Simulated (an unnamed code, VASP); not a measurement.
## Two plane-wave programs on AlGa3N4

```
Al Ga N
1.0
     5.06184    0.00000    0.00002
     0.00000    3.11596    0.00000
    -0.00364    0.00000    5.64130
Al Ga N
1 3 4
Direct
  0.00058 0.50000 0.66730
  0.49917 0.50000 0.33506
  0.49925 0.00000 0.83146
  0.99986 0.00000 0.16619
  0.11941 0.50000 0.34060
  0.11733 0.00000 0.82593
  0.62024 0.00000 0.16619
  0.63175 0.50000 0.66727
```

Change from the starting cell: strain -0.015 along x and y, +0.030 along z, atoms carried along.

Alike in both runs: task single point; functional r2SCAN; k mesh 6 × 8 × 4; occupations gaussian, width 0.05 eV; no spin polarisation.

|  | VASP | unnamed code |
| --- | --- | --- |
| version | VASP 6.6.1 | unnamed code |
| potentials or method | VASP PAW PBE potentials, release 64 (Al, Ga_d, N) | scalar-relativistic, plane waves, PAW |
| plane-wave cutoff (eV) | 520 | 500 |
| valence electrons in the cell | 62 | 62 |

|  | VASP | unnamed code | unnamed code less VASP |
| --- | --- | --- | --- |
| gap on the k mesh at the Fermi level (eV) | 2.80 | 2.80 | +0.002 |
| least direct gap on the mesh (eV) | 2.80 | 2.80 | +0.002 |
| pressure (GPa) | 1.2 | 0.5 | -0.72 |
| traceless stress, the component that is largest in VASP (GPa) | -10.25 | -10.14 | +0.115 |
| rms of the force components (eV/Å) | 0.253 | 0.242 | -0.0111 |

VASP's potentials were made for PBE, not for r2SCAN. Atom by atom the forces differ by 0.031 eV/Å (rms over components). With one functional, cell and mesh, what is left measures potentials, basis and numerics.

Time and hardware:

- unnamed code: 7.3 s of wall time on 2 threads of an AMD EPYC 9R45 (Zen 5), started by `dft run input.yaml --threads 2 --pin off --max-ram 5120MiB --backend cpu --events-out ev --progress --plain --runs-dir out`.

Each run was timed once on a shared host, so it is rough. A run may also have computed things that aren't shown. The unnamed code was a development build.
